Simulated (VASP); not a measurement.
A run of VASP 6.6.1:

Contents of INCAR:

```
SYSTEM = AlGa3N4
ALGO = Normal ; EDIFF = 1E-6
ENCUT = 520 ; GGA = CA
ISIF = 2 ; ISMEAR = 0
LASPH = .TRUE. ; LCHARG = .FALSE.
LREAL = .FALSE. ; LWAVE = .FALSE.
NBANDS = 41 ; NELM = 60
PREC = Accurate ; SIGMA = 0.05
```

The input KPOINTS:

```
k-points
0
G
  6 6 6
  0 0 0
```

POSCAR

```
AlGa3N4
1.0
    4.6607123880     -0.2070418120     -0.2070418120
   -0.2070418120      4.6607123880     -0.2070418120
   -0.2070418120     -0.2070418120      4.6607123880
Al Ga N
1 3 4
Direct
    0.0000000000      0.0000000000      0.0000000000
    0.5000000000      0.5000000000      0.0000000000
    0.5000000000      0.0000000000      0.5000000000
    0.0000000000      0.5000000000      0.5000000000
    0.7548078379      0.7548078379      0.2451921621
    0.7548078379      0.2451921621      0.7548078379
    0.2451921621      0.7548078379      0.7548078379
    0.2451921621      0.2451921621      0.2451921621
```

Potentials or basis: VASP PAW LDA potentials, release 64 (Al, Ga_d, N).

Run with:

```sh
$ cat potpaw_LDA.64/Al/POTCAR potpaw_LDA.64/Ga_d/POTCAR potpaw_LDA.64/N/POTCAR > POTCAR
$ mpirun -np 1 vasp_std > vasp.out
```

Hardware: 1 thread of Oxide Virtual Turin-like Processor, with other jobs on the host.

Question: How long does it take, and how much memory?

Answer: Wall time 2.9 min on 1 thread of Oxide Virtual Turin-like Processor, on a shared host, peak memory 0.2 GiB. Counts: scf iterations 14, k points 32.
